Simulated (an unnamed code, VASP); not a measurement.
GaAs: VASP beside the unnamed code

File INCAR:

```
SYSTEM = GaAs
PREC = Accurate ; ENCUT = 500
EDIFF = 1E-6 ; ISMEAR = -5
SIGMA = 0.02 ; LREAL = .FALSE.
LASPH = .TRUE. ; NELM = 120
ALGO = Normal ; ISIF = 2
LWAVE = .FALSE. ; LCHARG = .FALSE.
GGA = PS ; NBANDS = 16
GGA_COMPAT = .FALSE.
```

File KPOINTS:

```
regular mesh
0
G
  9 7 16
  0 0 0
```

POSCAR

```
GaAs
1.0
    3.8455650107     -0.0000000010     -0.0000801217
   -0.0000000014      5.4384501927     -0.0001308749
    1.9227387962     -2.7192755829      2.0529978685
Ga As
1 1
Direct
    0.0000153746      0.0055162964     -0.0000160407
    0.4999846254      0.7444837036      0.0000160407
```

Input for the unnamed code:

```yaml
crystal:
  lattice:
    - [3.8455650107, -1.0e-09, -8.01217e-05]
    - [-1.4e-09, 5.4384501927, -0.0001308749]
    - [1.9227387962, -2.7192755829, 2.0529978685]
  atoms:
    - { symbol: Ga, position: [1.53746e-05, 0.0055162964, -1.60407e-05] }
    - { symbol: As, position: [0.4999846254, 0.7444837036, 1.60407e-05] }
basis:
  ecutwfc: 420
kpoints:
  mp_grid: { grid: [9, 7, 16] }
hamiltonian:
  xc: pbesol
scf:
  occupations: { method: tetrahedron }
  initial_density: { chi_scale: 0.1 }
  lower_state_search: full
output:
  forces: true
  eigenvalues: true
  stress: true
```

Alike in both runs: task single point; functional PBEsol; k mesh 9 × 7 × 16; occupations tetrahedron; no spin polarisation.

|  | VASP | unnamed code |
| --- | --- | --- |
| version | VASP 6.6.1 | unnamed code |
| potentials or method | VASP PAW PBE potentials, release 64 (Ga_d, As) | scalar-relativistic, plane waves, PAW |
| plane-wave cutoff (eV) | 500 | 420 |
| valence electrons in the cell | 18 | 28 |

|  | VASP | unnamed code | unnamed code less VASP |
| --- | --- | --- | --- |
| gap on the k mesh at the Fermi level (eV) | 0.43 | 0.44 | +0.011 |
| pressure (GPa) | 4.4 | 4.2 | -0.21 |
| traceless stress, the component that is largest in VASP (GPa) | -4.22 | -4.21 | +0.005 |

VASP's potentials were made for PBE, not for PBEsol. VASP's potentials hold 18 valence electrons a cell and the unnamed code's 28, so a difference there can come from the potentials and not from the codes. The unnamed code's warnings: band table not solved further, near symmetry operations not taken, stability check not made, tetrahedron derivatives may miss energy slope.

Cost of the runs:

- unnamed code: 15 s of wall time on 2 threads of an Arm Neoverse V2, started by `dft run input.yaml --threads 2 --pin off --max-ram 5120MiB --backend cpu --events-out ev --progress --plain --runs-dir out`.

Each run was timed once on a host shared with other jobs, which can slow it. A run may also have computed things that aren't shown. The unnamed code was a development build. These times show the scale of the cost.
